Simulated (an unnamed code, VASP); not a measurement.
# BN: VASP beside the unnamed code

```xyz
4
Lattice="2.5491 0.0000 0.0000 -1.2746 2.2076 0.0000 0.0000 0.0000 7.0137" Properties=species:S:1:pos:R:3 pbc="T T T"
B     0.0000    1.4718    1.7534
B     1.2746    0.7359    5.2603
N     0.0000    1.4718    5.2603
N     1.2746    0.7359    1.7534
```

Alike in both runs: functional r2SCAN; k mesh 12 × 12 × 4; occupations fermi-dirac, width 0.02 eV; no spin polarisation.

The unnamed code relaxed the structure, and its values are those at the end. VASP's run is a single point on that final structure, the one shown.

|  | VASP | unnamed code |
| --- | --- | --- |
| version | VASP 6.6.1 | unnamed code |
| potentials or method | VASP PAW PBE potentials, release 64 (B, N) | PAW plane waves |
| plane-wave cutoff (eV) | 660 | 500 |
| valence electrons in the cell | 16 | 16 |

|  | VASP | unnamed code | unnamed code less VASP |
| --- | --- | --- | --- |
| gap on the k mesh at the Fermi level (eV) | 4.85 | 4.81 | -0.037 |
| pressure (GPa) | -12.1 | -12.7 | -0.57 |

VASP's potentials were made for PBE, not for r2SCAN. The unnamed code's warnings: stress scf threshold loose.

Cost of the runs:

- unnamed code: 6.9 s of wall time on 2 threads of an Intel Xeon 6975P-C (Granite Rapids), started by `dft run input.yaml --threads 2 --pin off --max-ram 5120MiB --backend cpu --events-out ev --progress --plain --runs-dir out`.

Each time is that of a single run on a host shared with other jobs, which can slow it. The unnamed code's time covers its whole relaxation. The unnamed code was a development build. These times show the scale of the cost.
